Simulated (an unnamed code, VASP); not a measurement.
## Two plane-wave programs on AlAs

```
Al As
1.0
     4.03816    0.00000    0.00000
    -2.01908    3.49715    0.00000
     0.00000    0.00000   18.41728
Al As
2 2
Direct
  0.33333 0.66667 0.26924
  0.00000 0.44444 0.48798
  0.66667 0.33333 0.24434
  0.33333 0.11111 0.46308
```

Alike in both runs: task single point; functional PBE; dispersion D3(BJ); k mesh 9 × 9 × 1; occupations gaussian, width 0.05 eV; no spin polarisation.

|  | VASP | unnamed code |
| --- | --- | --- |
| version | VASP 6.6.1 | unnamed code |
| potentials or method | VASP PAW PBE potentials, release 64 (Al, As), cutoff 400 eV | scalar-relativistic, plane waves, PAW |
| valence electrons in the cell | 16 | 36 |

```tsv
	VASP	unnamed code	unnamed code less VASP
gap on the k mesh at the Fermi level (eV)	0.99	0.99	+0.002
least direct gap on the mesh (eV)	1.16	1.17	+0.009
rms of the force components (eV/Å)	0.069	0.066	-0.0023
```

VASP's potentials hold 16 valence electrons a cell and the unnamed code's 36, so a difference there can come from the potentials and not from the codes.

Cost of the runs:

- unnamed code: 29 s of wall time on 1 thread of an Arm Neoverse V2, started by `dft run input.yaml --threads 1 --pin off --max-ram 3072MiB --backend cpu --events-out ev --progress --plain --runs-dir out`.

Each run was timed once on a host shared with other jobs, which can slow it. A time includes anything else that the run computed. The unnamed code was a development build. These times show the scale of the cost.
